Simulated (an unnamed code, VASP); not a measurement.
# Two plane-wave programs on CaO

Contents of POSCAR:

```
CaO
1.0
    0.0444745041      2.3975473901      2.3975473901
    2.3975473901      0.0444745041      2.3975473901
    2.4420218942      2.4420218942      0.0000000000
Ca O
1 1
Direct
    0.0000000000      0.0000000000      0.0000000000
    0.5000000000      0.5000000000      0.5000000000
```

The input INCAR.step1:

```
  ALGO = Normal
  EDIFF = 1E-5
  ENCUT = 1480
  GGA = PE
  GGA_COMPAT = False
  ISMEAR = 0
  LASPH = True
  LCHARG = False
  LREAL = False
  LWAVE = True
  NBANDS = 15
  NELM = 120
  PREC = Accurate
  SIGMA = 0.01
```

INCAR.step2

```
  ALGO = Normal
  EDIFF = 1E-6
  ENCUT = 1480
  GGA_COMPAT = False
  ISIF = 2
  ISMEAR = 0
  ISTART = 1
  LASPH = True
  LCHARG = False
  LMIXTAU = True
  LREAL = False
  LWAVE = False
  METAGGA = R2SCAN
  NBANDS = 15
  NELM = 120
  PREC = Accurate
  SIGMA = 0.01
```

The input KPOINTS:

```
k-points
0
Gamma
  10 10 10
```

Input for the unnamed code:

```yaml
crystal:
  lattice:
    - [0.0444745041, 2.3975473901, 2.3975473901]
    - [2.3975473901, 0.0444745041, 2.3975473901]
    - [2.4420218942, 2.4420218942, 0.0]
  atoms:
    - { symbol: Ca, position: [0.0, 0.0, 0.0] }
    - { symbol: O, position: [0.5, 0.5, 0.5] }
kpoints:
  mp_grid: { grid: [10, 10, 10] }
  band_path:
    path:
      - [0.0, 0.0, 0.0]
      - [0.5, 0.0, 0.5]
      - [0.625, 0.25, 0.625]
      - [0.375, 0.375, 0.75]
      - [0.5, 0.5, 0.5]
      - [0.5, 0.25, 0.75]
      - [0.5, 0.5, 0.0]
    npoints: 1
hamiltonian:
  xc: r2scan
scf:
  occupations: { method: fixed }
  n_extra_bands: 4
output:
  forces: true
  stress: true
  eigenvalues: true
```

Change from the starting cell: shear_xy strain +3.7%.

Alike in both runs: task single point; functional r2SCAN; k mesh 10 × 10 × 10; no spin polarisation.

|  | VASP | unnamed code |
| --- | --- | --- |
| version | VASP 6.6.1 | unnamed code |
| potentials or method | VASP PAW PBE potentials, release 64 (Ca_sv, O_h) | plane waves, PAW |
| plane-wave cutoff (eV) | 1480 | 500 |
| occupations | gaussian, width 0.01 eV | fixed |
| valence electrons in the cell | 16 | 16 |

VASP gave:

| Quantity | Value |
| --- | --- |
| gap on the k mesh at the Fermi level (eV) | 4.12 |
| pressure (GPa) | 1.0 |
| traceless stress, the component that is largest in VASP (GPa) | -2.91 |

**Question.** What did the unnamed code give for the same quantities?

**Answer.** gap on the k mesh at the Fermi level (eV): 4.12; pressure (GPa): 0.0; traceless stress, the component that is largest in VASP (GPa): -2.95.

VASP's potentials were made for PBE, not for r2SCAN.

Time and hardware:

- unnamed code: 2.8 s of wall time on 4 threads of an Arm Neoverse V1, started by `dft run input.yaml --threads 4 --pin off --max-ram 5529MiB --backend cpu --events-out ev --progress --plain --runs-dir out`.

Each run was timed once on a host shared with other jobs, which can slow it. A run may also have computed things that aren't shown. The unnamed code was a development build. These times show the scale of the cost.
